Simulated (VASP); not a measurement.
The system is ZrB.

```
CELL_PARAMETERS angstrom
0.00000 2.32500 2.32500
2.32500 0.00000 2.32500
2.32500 2.32500 0.00000
ATOMIC_POSITIONS crystal
Zr 0.97001 0.00547 0.01133
B 0.49975 0.47176 0.51847
```

This cell differs from its parent crystal: atoms moved at random.

- Program: VASP 6.6.1
- Task: relaxation of the atoms
- Functional: LDA
- Potentials or basis: VASP PAW LDA potentials, release 64 (Zr_sv, B)
- Cutoff: 520 eV
- k mesh: 8 × 8 × 8
- Occupations: methfessel-paxton, width 0.01 eV
- Spin: no spin polarisation

At the start: pressure 26.4 GPa; volume 12.57 Å³/atom.

Problem. How do energy, volume and symmetry change on relaxing?

Solution. Over 8 steps the energy falls by 26.8 meV/atom at a fixed cell; space group Imm2 (No. 44, to 0.1 Å) before, Fm-3m (No. 225, to 0.1 Å).

The path:
```csv
step,energy change (eV),largest force (eV/Å),pressure (GPa)
1,0.0000,1.0060,26.43
2,-0.0532,0.0876,26.08
3,-0.0535,0.0101,26.07
4,-0.0535,0.0213,26.08
5,-0.0535,0.0184,26.08
6,-0.0535,0.0183,26.08
7,-0.0535,0.0130,26.08
8,-0.0536,0.0002,26.08
```

Final structure:
```cif
data_structure
_symmetry_space_group_name_H-M 'P 1'
_symmetry_Int_Tables_number 1
_cell_length_a 3.2880
_cell_length_b 3.2880
_cell_length_c 3.2880
_cell_angle_alpha 60.000
_cell_angle_beta 60.000
_cell_angle_gamma 60.000
_cell_volume 25.14
loop_
_atom_site_label
_atom_site_type_symbol
_atom_site_fract_x
_atom_site_fract_y
_atom_site_fract_z
_atom_site_occupancy
Zr1 Zr 0.98488 0.98862 0.01490 1
B1 B 0.48489 0.48861 0.51490 1
```

Caveat: the cell differs from its parent crystal (atoms moved at random).

Cost: the LDA relaxation behind this (2 atoms in its input) took 3.8 min of wall time on one MPI rank of Intel Xeon 8259CL. The command was `mpirun -np 1 vasp_std > vasp.out`. The host was shared with other jobs.
